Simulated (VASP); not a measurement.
Here is a VASP 6.6.1 calculation.

File INCAR:

```
ALGO = Normal
EDIFF = 1E-7
ENCUT = 520
GGA = PS
ISIF = 2
ISMEAR = -1
ISPIN = 2
LASPH = True
LCHARG = True
LELF = True
LMAXMIX = 4
LORBIT = 11
LREAL = False
LVHAR = True
LWAVE = False
MAGMOM = 1 1 1 0
NBANDS = 28
NELM = 150
PREC = Accurate
SIGMA = 0.05
```

Contents of KPOINTS:

```
k-points
0
Gamma
  8 8 8
```

POSCAR

```
AlNi3
1.0
    3.5230547267      0.0000000000      0.0000000000
    0.0000000000      3.5230547267      0.0000000000
    0.0000000000      0.0000000000      3.4525936322
Ni Al
3 1
Direct
    0.5000000000      0.5000000000      0.0000000000
    0.5000000000      0.0000000000      0.5000000000
    0.0000000000      0.5000000000      0.5000000000
    0.0000000000      0.0000000000      0.0000000000
```

Potentials or basis: VASP PAW PBE potentials, release 64 (Ni, Al).

Launch:

```bash
$ cat potpaw_PBE.64/Ni/POTCAR potpaw_PBE.64/Al/POTCAR > POTCAR
$ mpirun -np 1 vasp_std > vasp.out
```

Task: Predict the pressure.

Result: 3.7 GPa.

Task: What does it give for the site moments?

Result: Ni +0.21; Al -0.01 μB.

Stress tensor (GPa, compression positive):
```
3.04 0.00 0.00
0.00 3.04 0.00
0.00 0.00 4.96
```

Caveat: the cell stands under pressure; the PAW data sets were made with another functional, which shifts forces and pressure a little.

Timing: the PBEsol single point behind this (4 atoms in its input) needed 92 s (wall time) on one MPI rank of Intel Xeon 6975P-C (Granite Rapids). The host was shared with other jobs.
